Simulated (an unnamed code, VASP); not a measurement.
**One calculation of MgSe, two programs**

```
Mg Se
1.0
    -0.02867    2.96955    2.99822
     2.96955   -0.02867    2.99822
     2.94089    2.94089    0.00000
Mg Se
1 1
Direct
  0.99820 0.99820 0.00180
  0.25180 0.25180 0.24820
```

Change from the starting cell: strained cell.

Alike in both runs: functional PBEsol; k mesh 6 × 6 × 6; occupations gaussian, width 0.02 eV; no spin polarisation.

The unnamed code relaxed the structure, and its values are those at the end. VASP's run is a single point on that final structure, the one shown.

|  | VASP | unnamed code |
| --- | --- | --- |
| version | VASP 6.6.1 | unnamed code |
| potentials or method | VASP PAW PBE potentials, release 64 (Mg, Se), cutoff 600 eV | scalar-relativistic, plane waves, PAW |
| valence electrons in the cell | 8 | 26 |

```csv
,VASP,unnamed code,unnamed code less VASP
gap on the k mesh at the Fermi level (eV),2.40,2.40,-0.002
least direct gap on the mesh (eV),2.40,2.40,-0.002
pressure (GPa),-0.5,-0.5,0.00
```

VASP's potentials were made for PBE, not for PBEsol, and the unnamed code warns of the same on its side. VASP's potentials hold 8 valence electrons a cell and the unnamed code's 26, so a difference there can come from the potentials and not from the codes. The unnamed code's warnings: stress scf threshold loose.

Time and hardware:

|  | unnamed code | VASP |
| --- | --- | --- |
| wall time | 5.8 s | not given |
| run on | 3 threads | 1 core |
| processor | Intel Xeon at 2.3 GHz | AMD EPYC 7R43 (Zen 3) |
| launch command | `dft run input.yaml --threads 3 --pin off --max-ram 6144MiB --backend cpu --events-out ev --progress --plain --runs-dir out` | `mpirun -np 1 vasp_std > vasp.out` |

Each time is that of a single run on a host shared with other jobs, which can slow it. The unnamed code's time covers its whole relaxation, of 3 steps. The unnamed code was a development build.
